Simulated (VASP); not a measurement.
Crystal: KScS2.

```
K S Sc
1.0
     3.97982    0.00000    0.00000
     0.00000    3.97982    0.00000
     0.00000    0.00000    5.41692
K S Sc
1 2 1
Direct
  0.00000 0.00000 0.00000
  0.00000 0.00000 0.50000
  0.50000 0.50000 0.00000
  0.50000 0.50000 0.50000
```

* Program: VASP 6.6.1
* Task: relaxation of cell and atoms
* Functional: r2SCAN
* Dispersion: rVV10
* Potentials or basis: VASP PAW PBE potentials, release 64 (K_sv, S, Sc_sv)
* Cutoff: 600 eV
* k mesh: 6 × 6 × 4
* Occupations: fermi-dirac, width 0.03 eV
* Spin: no spin polarisation

At the start: pressure 2.0 GPa; volume 21.45 Å³/atom.

Q: Where does the relaxation end?

A: Over 5 steps the energy falls by 3.7 meV/atom and the volume is 22.08 Å³/atom (+2.9 %); space group P4/mmm (No. 123, to 0.1 Å) before and after.

The path:
```
step  energy change (eV)  largest force (eV/Å)  pressure (GPa)  volume (Å³)
   1              0.0000                0.0000            2.00        85.80
   2             -0.0126                0.0000           -0.68        89.16
   3             -0.0147                0.0000            0.02        88.22
   4             -0.0147                0.0000            0.00        88.27
   5             -0.0149                0.0000           -0.02        88.32
```

Final structure:
```
K S Sc
1.0
     4.02240    0.00000    0.00000
     0.00000    4.02240    0.00000
     0.00000    0.00000    5.45888
K S Sc
1 2 1
Direct
  0.00000 0.00000 0.00000
  0.00000 0.00000 0.50000
  0.50000 0.50000 0.00000
  0.50000 0.50000 0.50000
```

Caveat: the PAW data sets were made with another functional, which shifts forces and pressure a little.

Timing: the VASP run behind this (4 atoms in its input) took 11 min (wall time) on one MPI rank of Intel Xeon Platinum 8559C (Emerald Rapids). Command: `mpirun -np 1 vasp_std > vasp.out`. The host was shared with other jobs.
